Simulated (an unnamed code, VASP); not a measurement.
SnC3 in VASP and in the unnamed code

The input POSCAR:

```
SnC3
1.0
    3.1504722059      0.0000000000      0.0000000000
    0.0000000000      2.9788882431      0.0000000000
    0.0000000000      0.0000000000      4.6435166754
C Sn
3 1
Direct
    0.5000000000      0.0000000000      0.8165042139
    0.5000000000      0.5000000000     -0.0030884663
    0.0000000000      0.5000000000      0.1823196202
    0.0000000000      0.0000000000      0.5042646321
```

INCAR.step1

```
PREC     = Accurate       # precision mode
ENCUT    = 520            # plane-wave cutoff, eV
EDIFF    = 1E-5           # SCF threshold, eV
ISMEAR   = -1             # smearing method
SIGMA    = 0.02           # smearing width, eV
LREAL    = F              # projectors in reciprocal space
LASPH    = T              # aspherical terms in the spheres
NELM     = 120            # most SCF steps
ALGO     = Normal         # electronic algorithm
ISIF     = 2              # what is computed and relaxed
LWAVE    = T              # write WAVECAR
LCHARG   = F              # write CHGCAR
GGA      = PE             # functional
NBANDS   = 21             # bands
GGA_COMPAT= F            
KPAR     = 4
```

The input INCAR.step2:

```
PREC     = Accurate       # precision mode
ENCUT    = 520            # plane-wave cutoff, eV
EDIFF    = 1E-6           # SCF threshold, eV
ISMEAR   = -1             # smearing method
SIGMA    = 0.02           # smearing width, eV
LREAL    = F              # projectors in reciprocal space
LASPH    = T              # aspherical terms in the spheres
NELM     = 120            # most SCF steps
ALGO     = Normal         # electronic algorithm
ISIF     = 2              # what is computed and relaxed
LWAVE    = F              # write WAVECAR
LCHARG   = F              # write CHGCAR
GGA      = PE             # functional
LHFCALC  = T              # exact exchange
HFSCREEN = 0.2079         # screening, 1/A
PRECFOCK = Normal       
ISTART   = 1            
NBANDS   = 21             # bands
GGA_COMPAT= F            
KPAR     = 4
```

File KPOINTS:

```
regular mesh
0
Gamma
  6 6 4
```

Input for the unnamed code:

```yaml
crystal:
  lattice:
    - [3.1504722059, 0.0, 0.0]
    - [0.0, 2.9788882431, 0.0]
    - [0.0, 0.0, 4.6435166754]
  atoms:
    - { symbol: C, position: [0.5, 0.0, 0.8165042139] }
    - { symbol: C, position: [0.5, 0.5, -0.0030884663] }
    - { symbol: C, position: [0.0, 0.5, 0.1823196202] }
    - { symbol: Sn, position: [0.0, 0.0, 0.5042646321] }
kpoints:
  mp_grid: { grid: [6, 6, 4] }
  band_path:
    path:
      - [0.0, 0.0, 0.0]
      - [0.0, 0.5, 0.0]
      - [0.5, 0.5, 0.0]
      - [0.0, 0.0, 0.5]
      - [0.0, 0.5, 0.5]
      - [0.5, 0.5, 0.5]
    npoints: 1
hamiltonian:
  xc: hse06
scf:
  occupations: { method: fermi_dirac, width: 0.02 }
  n_extra_bands: 5
output:
  forces: true
  stress: true
  eigenvalues: true
```

Change from the starting cell: uniaxial_x strain +5.8%.

Alike in both runs: task single point; functional HSE06; k mesh 6 × 6 × 4; occupations fermi-dirac, width 0.02 eV; no spin polarisation.

```csv
,VASP,unnamed code
version,VASP 6.6.1,unnamed code
potentials or method,"VASP PAW PBE potentials, release 64 (C, Sn_d)","plane waves, PAW"
plane-wave cutoff (eV),520,420
valence electrons in the cell,26,26
```

|  | VASP | unnamed code | unnamed code less VASP |
| --- | --- | --- | --- |
| pressure (GPa) | -12.8 | -12.9 | -0.05 |
| traceless stress, the component that is largest in VASP (GPa) | -9.96 | -9.96 | +0.003 |
| rms of the force components (eV/Å) | 0.013 | 0.009 | -0.0042 |

Atom by atom the forces differ by 0.007 eV/Å (rms over components). The functional is the same, so the differences come from potentials, cutoffs and numerics. The unnamed code's warnings: stress exchange threshold loose, stress scf threshold loose.

Cost of the runs:

|  | VASP | unnamed code |
| --- | --- | --- |
| wall time | not given | 45 s |
| run on | 4 cores (one MPI rank each) | 4 threads |
| processor | AMD EPYC 7R43 (Zen 3) | not recorded |
| launch command | `mpirun -np 4 vasp_std > vasp.out` | `dft run input.yaml --threads 4 --pin off --max-ram 3686MiB --backend cpu --events-out ev --progress --plain --runs-dir out` |

Each run was timed once on a host shared with other jobs, which can slow it. A time includes anything else that the run computed. The unnamed code was a development build.
